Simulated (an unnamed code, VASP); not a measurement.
## VNO in VASP and in the unnamed code

INCAR

```
SYSTEM = VNO
  ALGO = Normal
  DIPOL = 0.5 0.5 0.499
  EDIFF = 1E-7
  ENCUT = 520
  GGA = PE
  IDIPOL = 3
  ISIF = 2
  ISMEAR = 0
  ISPIN = 2
  LASPH = .TRUE.
  LCHARG = .FALSE.
  LDIPOL = .TRUE.
  LMAXMIX = 4
  LORBIT = 11
  LREAL = .FALSE.
  LWAVE = .FALSE.
  MAGMOM = 2 0 0
  NBANDS = 23
  NELM = 150
  PREC = Accurate
  SIGMA = 0.1
```

KPOINTS

```
k-points
0
G
  6 6 1
  0 0 0
```

File POSCAR:

```
VNO
1.0
    3.7052105100      0.0000000000      0.0000000000
   -0.0059090700      3.7080848500      0.0000000000
    0.0000000000      0.0000000000     17.0000000000
V N O
1 1 1
Direct
    0.1560204100      0.1645715600      0.4983545200
    0.1727613500      0.6655725800      0.5756225000
    0.6580144000      0.1731590100      0.4243775000
```

Input for the unnamed code:

```yaml
crystal:
  lattice:
    - [3.70521051, 0.0, 0.0]
    - [-0.00590907, 3.70808485, 0.0]
    - [0.0, 0.0, 17.0]
  atoms:
    - { symbol: V, position: [0.15602041, 0.16457156, 0.49835452], spin: 2.0 }
    - { symbol: "N", position: [0.17276135, 0.66557258, 0.5756225] }
    - { symbol: O, position: [0.6580144, 0.17315901, 0.4243775] }
  periodic: [true, true, false]
basis:
  ecutwfc: 420
kpoints:
  mp_grid: { grid: [6, 6, 1] }
hamiltonian:
  xc: pbe
scf:
  occupations: { method: gaussian, width: 0.1 }
  lower_state_search: "off"
output:
  forces: true
  stress: true
  eigenvalues: true
  populations: true
magnetization:
  spin_polarized: true
```

Alike in both runs: task single point; functional PBE; k mesh 6 × 6 × 1; occupations gaussian, width 0.1 eV; collinear spin.

|  | VASP | unnamed code |
| --- | --- | --- |
| version | VASP 6.6.1 | unnamed code |
| potentials or method | VASP PAW PBE potentials, release 64 (V_sv, N, O) | scalar-relativistic, plane waves, PAW |
| plane-wave cutoff (eV) | 520 | 420 |
| valence electrons in the cell | 24 | 24 |

The unnamed code gave:

| Property | Result |
| --- | --- |
| gap on the k mesh at the Fermi level (eV) | none |
| rms of the force components (eV/Å) | 1.982 |
| net moment per atom (μB) | 0.00 |
| size of the moment on the site where the two differ most (μB) | 1.41 |

Task: Which values does VASP return?

Result: gap on the k mesh at the Fermi level (eV): none; rms of the force components (eV/Å): 2.174; net moment per atom (μB): 0.00; size of the moment on the site where the two differ most (μB): 0.00.

Site moments also hang on the region over which each program counts them. Atom by atom the forces differ by 0.319 eV/Å (rms over components). A gap of «none» marks a metal or a gap that the smearing closes. The unnamed code's warnings: seeded moment not kept, slab cell height set.

Time and hardware:

- unnamed code: 165 s of wall time on 1 thread of an Intel Xeon at 2.5 GHz (Skylake/Cascade Lake), started by `dft run input.yaml --threads 1 --pin off --max-ram 2560MiB --backend cpu --events-out ev --progress --plain --runs-dir out`.

Each run was timed once on a host shared with other jobs, which can slow it. A time includes anything else that the run computed. The unnamed code was a development build. These times show the scale of the cost.
